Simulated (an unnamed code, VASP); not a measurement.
## Two plane-wave programs on Rh

The input INCAR:

```
SYSTEM = Rh
PREC = Accurate ; ENCUT = 520
EDIFF = 1E-6 ; ISMEAR = 0
SIGMA = 0.15 ; LREAL = .FALSE.
LASPH = .TRUE. ; NELM = 60
ALGO = Fast ; ISIF = 2
LWAVE = .FALSE. ; LCHARG = .FALSE.
GGA = PS ; NBANDS = 14
```

Contents of KPOINTS:

```
regular mesh
0
G
  22 22 22
  0 0 0
```

The input POSCAR:

```
Rh
1.0
    0.0000000000      1.8540112500      1.9966275000
    1.8540112500      0.0000000000      1.9966275000
    1.8540112500      1.8540112500      0.0000000000
Rh
1
Direct
    0.0000000000      0.0000000000      0.0000000000
```

Input for the unnamed code:

```yaml
crystal:
  lattice:
    - [0.0, 1.85401125, 1.9966275]
    - [1.85401125, 0.0, 1.9966275]
    - [1.85401125, 1.85401125, 0.0]
  atoms:
    - { symbol: Rh, position: [0.0, 0.0, 0.0] }
basis:
  ecutwfc: 420
kpoints:
  mp_grid: { grid: [22, 22, 22] }
hamiltonian:
  xc: pbesol
scf:
  occupations: { method: gaussian, width: 0.15 }
output:
  forces: true
  stress: true
  eigenvalues: true
```

Change from the starting cell: strain -0.025 along x and y, +0.050 along z, atoms carried along.

Alike in both runs: task single point; functional PBEsol; k mesh 22 × 22 × 22; occupations gaussian, width 0.15 eV; no spin polarisation.

```csv
,VASP,unnamed code
version,VASP 6.6.1,unnamed code
potentials or method,"VASP PAW PBE potentials, release 64 (Rh_pv)","scalar-relativistic, plane waves, PAW"
plane-wave cutoff (eV),520,420
valence electrons in the cell,15,17
```

|  | VASP | unnamed code | unnamed code less VASP |
| --- | --- | --- | --- |
| gap on the k mesh at the Fermi level (eV) | none | none | - |
| pressure (GPa) | -3.7 | -3.6 | +0.07 |
| traceless stress, the component that is largest in VASP (GPa) | -12.70 | -12.74 | -0.039 |

VASP's potentials were made for PBE, not for PBEsol. A gap of «none» marks a metal or a gap that the smearing closes. VASP's potentials hold 15 valence electrons a cell and the unnamed code's 17, so a difference there can come from the potentials and not from the codes.

How long it took:

|  | unnamed code | VASP |
| --- | --- | --- |
| wall time | 5.2 s | not given |
| run on | 1 thread | 1 core |
| processor | Intel Xeon Platinum 8488C (Sapphire Rapids) | Intel Xeon Platinum 8375C (Ice Lake) |
| launch command | `dft run input.yaml --threads 1 --pin off --max-ram 2560MiB --backend cpu --events-out ev --progress --plain --runs-dir out` | `mpirun -np 1 vasp_std > vasp.out` |

Each time is that of a single run on a shared host, so it is rough. A run may also have computed things that aren't shown. The unnamed code was a development build.
